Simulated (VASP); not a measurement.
# AlCu4 (P2_13) in VASP: further runs, part 2 of 2

VASP 6.6.1. The steps go on from the part before.

## Step 3: Single point, r2SCAN (10.72 Å³/atom)

This run uses another cell than the first one, of 10.72 Å³/atom.

POSCAR

```
AlCu4
1.0
    5.9855036689      0.0000000000      0.0000000000
    0.0000000000      5.9855036689      0.0000000000
    0.0000000000      0.0000000000      5.9855036689
Al Cu
4 16
Direct
    0.4394948600      0.9394948600      0.5605051400
    0.9394948600      0.5605051400      0.4394948600
    0.5605051400      0.4394948600      0.9394948600
    0.0605051400      0.0605051400      0.0605051400
    0.8095419037      0.3095419037      0.1904580963
    0.3095419037      0.1904580963      0.8095419037
    0.1904580963      0.8095419037      0.3095419037
    0.6904580963      0.6904580963      0.6904580963
    0.0469260025      0.8751575259      0.7017767266
    0.2982232734      0.5469260025      0.6248424741
    0.3751575259      0.7982232734      0.9530739975
    0.5469260025      0.6248424741      0.2982232734
    0.7982232734      0.9530739975      0.3751575259
    0.8751575259      0.7017767266      0.0469260025
    0.9530739975      0.3751575259      0.7982232734
    0.7017767266      0.0469260025      0.8751575259
    0.6248424741      0.2982232734      0.5469260025
    0.4530739975      0.1248424741      0.2017767266
    0.2017767266      0.4530739975      0.1248424741
    0.1248424741      0.2017767266      0.4530739975
```

INCAR.step1

```
SYSTEM = AlCu4
ALGO = Normal ; EDIFF = 1E-4
ENCUT = 520 ; GGA = PE
ISMEAR = 0 ; LASPH = .TRUE.
LCHARG = .FALSE. ; LREAL = Auto
LWAVE = .TRUE. ; NBANDS = 110
NELM = 60 ; PREC = Accurate
SIGMA = 0.1
```

INCAR.step2

```
SYSTEM = AlCu4
ALGO = Normal ; EDIFF = 1E-7
ENCUT = 520 ; ISIF = 2
ISMEAR = 0 ; ISTART = 1
LASPH = .TRUE. ; LCHARG = .FALSE.
LMIXTAU = .TRUE. ; LREAL = Auto
LWAVE = .FALSE. ; METAGGA = R2SCAN
NBANDS = 110 ; NELM = 60
PREC = Accurate ; SIGMA = 0.1
```

KPOINTS

```
k-points
0
G
  6 6 6
  0 0 0
```

Potentials or basis: VASP PAW PBE potentials, release 64 (Al, Cu).

Launch:

```sh
$ cat potpaw_PBE.64/Al/POTCAR potpaw_PBE.64/Cu/POTCAR > POTCAR
$ cp INCAR.step1 INCAR
$ mpirun -np 1 vasp_std > vasp.out
$ cp INCAR.step2 INCAR
$ mpirun -np 1 vasp_std > vasp.out
```

OUTCAR:

```text
SYSTEM = AlCu4
   EDIFF = 1E-7
   ENCUT = 520
   ISIF = 2
   ISMEAR = 0
   ISTART = 1
   LASPH = .TRUE.
   LREAL = Auto
   METAGGA = R2SCAN
   NELM = 60
   PREC = Accurate

 ion  position               nearest neighbor table
   1  0.439  0.939  0.561-   6 2.25   7 2.25   8 2.25  13 2.42  17 2.42  18 2.42   9 2.53  10 2.53
                            11 2.53  12 2.53  16 2.53  20 2.53
   2  0.939  0.561  0.439-   5 2.25   8 2.25   7 2.25  10 2.42  15 2.42  20 2.42  14 2.53  12 2.53
                            13 2.53  17 2.53  19 2.53   9 2.53
   3  0.561  0.439  0.939-   5 2.25   8 2.25   6 2.25  11 2.42  12 2.42  19 2.42  16 2.53  17 2.53
                            15 2.53  10 2.53  18 2.53  14 2.53
   4  0.061  0.061  0.061-   6 2.25   7 2.25   5 2.25   9 2.42  14 2.42  16 2.42  18 2.53  19 2.53
                            20 2.53  11 2.53  15 2.53  13 2.53
   5  0.810  0.310  0.190-   2 2.25   3 2.25   4 2.25  13 2.40  17 2.40  18 2.40  14 2.53  15 2.53
                            19 2.53  16 2.54  12 2.54  20 2.54
   6  0.310  0.190  0.810-   1 2.25   4 2.25   3 2.25  10 2.40  15 2.40  20 2.40  16 2.53  18 2.53
                            11 2.53   9 2.54  19 2.54  17 2.54
   7  0.190  0.810  0.310-   1 2.25   4 2.25   2 2.25  11 2.40  12 2.40  19 2.40  13 2.53   9 2.53
                            20 2.53  18 2.54  10 2.54  14 2.54
   8  0.690  0.690  0.690-   2 2.25   3 2.25   1 2.25   9 2.40  14 2.40  16 2.40  10 2.53  12 2.53
                            17 2.53  15 2.54  13 2.54  11 2.54
   9  0.047  0.875  0.702-   8 2.40   4 2.42  13 2.50  20 2.50  10 2.52  11 2.52   1 2.53  16 2.53
[... 9 lines left out ...]
  14  0.875  0.702  0.047-   8 2.40   4 2.42  15 2.50  19 2.50  12 2.52  13 2.52   2 2.53  16 2.53
                             9 2.53   5 2.53   3 2.53   7 2.54
  15  0.953  0.375  0.798-   6 2.40   2 2.42  14 2.50  19 2.50  17 2.52  16 2.52   3 2.53  10 2.53
                            20 2.53   5 2.53   4 2.53   8 2.54
  16  0.702  0.047  0.875-   8 2.40   4 2.42  18 2.50  11 2.50  17 2.52  15 2.52   3 2.53  14 2.53
                             9 2.53   6 2.53   1 2.53   5 2.54
  17  0.625  0.298  0.547-   5 2.40   1 2.42  12 2.50  10 2.50  15 2.52  16 2.52   3 2.53  13 2.53
                            18 2.53   8 2.53   2 2.53   6 2.54
  18  0.453  0.125  0.202-   5 2.40   1 2.42  11 2.50  16 2.50  19 2.52  20 2.52   4 2.53  13 2.53
                            17 2.53   6 2.53   3 2.53   7 2.54
  19  0.202  0.453  0.125-   7 2.40   3 2.42  15 2.50  14 2.50  18 2.52  20 2.52   4 2.53  11 2.53
                            12 2.53   5 2.53   2 2.53   6 2.54
  20  0.125  0.202  0.453-   6 2.40   2 2.42   9 2.50  13 2.50  18 2.52  19 2.52   4 2.53  10 2.53
                            15 2.53   7 2.53   1 2.53   5 2.54

  LATTYP: Found a simple cubic cell.
 ALAT       =     5.9855036689

  Lattice vectors:

 A1 = (   5.9855036689,   0.0000000000,   0.0000000000)
 A2 = (   0.0000000000,   5.9855036689,   0.0000000000)
 A3 = (   0.0000000000,   0.0000000000,   5.9855036689)

Analysis of symmetry for initial positions (statically):
=====================================================================
 Subroutine PRICEL returns:
 Original cell was already a primitive cell.

 Routine SETGRP: Setting up the symmetry group for a
 simple cubic supercell.

 Subroutine GETGRP returns: Found 12 space group operations
 (whereof  3 operations were pure point group operations)
 out of a pool of 48 trial point group operations.

The static configuration has the point symmetry C_3 .
 The point group associated with its full space group is T   .

Analysis of symmetry for dynamics (positions and initial velocities):
=====================================================================
 Subroutine PRICEL returns:
 Original cell was already a primitive cell.

[... 129 lines left out ...]
   dimension x,y,z NGXF=    96 NGYF=   96 NGZF=   96
   ions per type =               4  16
   NGX,Y,Z   is equivalent  to a cutoff of  13.33, 13.33, 13.33 a.u.
   NGXF,Y,Z  is equivalent  to a cutoff of  26.66, 26.66, 26.66 a.u.
 SYSTEM =  AlCu4
   PREC   = accura    normal or accurate (medium, high low for compatibility)
   ISTART =      1    job   : 0-new  1-cont  2-samecut
   ICHARG =      0    charge: 1-file 2-atom 10-const
   ISPIN  =      1    spin polarized calculation?
   LNONCOLLINEAR =      F non collinear calculations
   LSORBIT =      F    spin-orbit coupling
   LASPH  =      T    aspherical Exc in radial PAW
   ENCUT  =  520.0 eV  38.22 Ry    6.18 a.u.  11.13 11.13 11.13*2*pi/ulx,y,z
   NELM   =     60;   NELMIN=  2; NELMDL=  0     # of ELM steps
   EDIFF  = 0.1E-06   stopping-criterion for ELM
   LREAL  =      T    real-space projection
   EDIFFG = 0.1E-05   stopping-criterion for IOM
   NSW    =      0    number of steps for IOM
   IBRION =     -1    ionic relax: 0-MD 1-quasi-New 2-CG
   NFREE  =      0    steps in history (QN), initial steepest desc. (CG)
   ISIF   =      2    stress and relaxation
   ISYM   =      2    0-nonsym 1-usesym 2-fastsym
   POTIM  = 0.5000    time-step for ionic-motion
   TEBEG  =    0.0;   TEEND  =   0.0 temperature during run
   PSTRESS=    0.0 pullay stress
   NELECT =     188.0000    total number of electrons
   NUPDOWN=      -1.0000    fix difference up-down
   EMIN   =  10.00;   EMAX   =-10.00  energy-range for DOS
   EFERMI =   0.00;   METHOD = LEGACY
   ISMEAR =     0;   SIGMA  =   0.10  broadening in eV -4-tet -1-fermi 0-gaus
   EFERMI_NEDOS =   21; number of points for ismear=-14 and -15
   IALGO  =     38    algorithm
   IMIX   =      4    mixing-type and parameters
     AMIX     =   0.40;   BMIX     =  1.00
     AMIX_MAG =   1.60;   BMIX_MAG =  1.00
  volume/ion in A,a.u.               =      10.72        72.36
  Fermi-wavevector in a.u.,A,eV,Ry     =   1.566848  2.960913 33.402456  2.455011
  Thomas-Fermi vector in A             =   2.669115
   LORBIT       =      0    0 simple, 1 ext, 2 COOP (PROOUT), +10 PAW based schemes
   METAGGA = R2SCAN    functional components
   LHFCALC =     F    Hartree Fock is set to
   AEXX    =    0.0000 exact exchange contribution
   IVDW    =     0    specifies the selected vdW correction
   LEPSILON=     F    determine dielectric tensor
   LRPA    =     F    only Hartree local field effects (RPA)
 non-spin polarized calculation
 Gauss-broadening in eV      SIGMA  =   0.10
  energy-cutoff  :      520.00
  volume of cell :      214.44
 maximum number of plane-waves:      5832
 NGX is ok and might be reduce to    48

 number of electron     187.9999954 magnetization

 Free energy of the ion-electron system (eV)
  ---------------------------------------------------
  ext. energy  EPLUGINS =         0.00000000
  ---------------------------------------------------
  free energy    TOTEN  =      -200.63023488 eV

  energy without entropy =     -200.60974644  energy(sigma->0) =     -200.61999066

 E-fermi :   9.4963     XC(G=0): -14.0843

 val. band max:        9.4293164283   @ k =   0.1667   0.1667   0.0000
 cond. band min:       9.5300506261   @ k =   0.1667   0.1667   0.1667
 fundamental gap:      0.1007341979
 Fermi energy:         9.4962991206

 k-point     1 :       0.0000    0.0000    0.0000
  band No.  band energies     occupation
      1      -2.1093      2.00000
      2       1.3928      2.00000
      3       1.3928      2.00000
      4       1.3928      2.00000
      5       2.3104      2.00000
      6       2.3104      2.00000
[... 2605 lines left out ...]
    105      14.0800      0.00000
    106      14.0800      0.00000
 [bands above 106 left out]

------------------------ aborting loop because EDIFF is reached ----------------------------------------

  FORCE on cell =-STRESS in cart. coord.  units (eV):
  Direction    XX          YY          ZZ          XY          YZ          ZX
  --------------------------------------------------------------------------------------
  -------------------------------------------------------------------------------------
  Total       34.0382203     34.0382203     34.0382203      0.0000000      0.0000000     -0.0000000
  in kB      254.3169596    254.3169596    254.3169596      0.0000000      0.0000000     -0.0000000
  external PRESSURE =     254.3169596 kB  Pullay stress =       0.0000000 kB

 VOLUME and BASIS-vectors are now :
 -----------------------------------------------------------------------------
  energy-cutoff  :      520.00
  volume of cell :      214.44
      direct lattice vectors                 reciprocal lattice vectors
     5.985503669  0.000000000  0.000000000     0.167070318  0.000000000  0.000000000
     0.000000000  5.985503669  0.000000000     0.000000000  0.167070318  0.000000000
     0.000000000  0.000000000  5.985503669     0.000000000  0.000000000  0.167070318

 POSITION                                       TOTAL-FORCE (eV/Angst)
 -----------------------------------------------------------------------------------
      2.63060      5.62335      3.35491         0.001641      0.001641     -0.001641
      5.62335      3.35491      2.63060         0.001641     -0.001641      0.001641
      3.35491      2.63060      5.62335        -0.001641      0.001641      0.001641
      0.36215      0.36215      0.36215        -0.001641     -0.001641     -0.001641
      4.84552      1.85276      1.13999         0.001133      0.001133     -0.001133
      1.85276      1.13999      4.84552         0.001133     -0.001133      0.001133
[... 12 lines left out ...]
      1.20774      2.71188      0.74725         0.003778     -0.004688      0.002012
      0.74725      1.20774      2.71188         0.002012      0.003778     -0.004688
 -----------------------------------------------------------------------------------
    total drift:                               -0.000000     -0.000001     -0.000000

  FREE ENERGIE OF THE ION-ELECTRON SYSTEM (eV)
  ---------------------------------------------------
  free  energy   TOTEN  =      -200.6302348833 eV

  energy  without entropy=     -200.6097464436  energy(sigma->0) =     -200.61999066
```

It took 3 h on 1 thread of Oxide Virtual Turin-like, shared host; peak memory 0.56 GiB.

Results:

- Free energy: -200.6302 eV
- Pressure: 25.4 GPa
- Largest force: 0.006 eV/Å
- Band gap on the k mesh: zero (bands 94 and 95 overlap by 1.03 eV)

Forces on the atoms (eV/Å):
```
Al   0.002  0.002 -0.002
Al   0.002 -0.002  0.002
Al  -0.002  0.002  0.002
Al  -0.002 -0.002 -0.002
Cu   0.001  0.001 -0.001
Cu   0.001 -0.001  0.001
Cu  -0.001  0.001  0.001
Cu  -0.001 -0.001 -0.001
Cu   0.005 -0.002  0.004
Cu  -0.004  0.005  0.002
Cu  -0.002 -0.004 -0.005
Cu   0.005  0.002 -0.004
Cu  -0.004 -0.005 -0.002
Cu  -0.002  0.004  0.005
Cu  -0.005 -0.002 -0.004
Cu   0.004  0.005 -0.002
Cu   0.002 -0.004  0.005
Cu  -0.005  0.002  0.004
Cu   0.004 -0.005  0.002
Cu   0.002  0.004 -0.005
```

Levels at points of the mesh, in eV from the Fermi level:
| k point | band 92 | band 93 | band 94 | band 95 | band 96 | band 97 |
| --- | --- | --- | --- | --- | --- | --- |
| (0.00, 0.00, 0.00) | -0.43 | -0.43 | -0.43 | -0.23 | -0.23 | 0.52 |
| (0.50, 0.00, 0.00) | -0.70 | -0.39 | -0.39 | 0.53 | 0.53 | 1.54 |
| (0.50, 0.50, 0.00) | -1.41 | -0.11 | -0.11 | 1.18 | 1.18 | 2.03 |
| (0.50, 0.50, 0.50) | 0.43 | 0.75 | 0.75 | 0.75 | 0.75 | 2.80 |

Caveat: the cell stands under pressure; the PAW data sets were made with another functional, which shifts forces and pressure a little.

The gap in the log of VASP goes by the Fermi energy; the results here count the filled bands.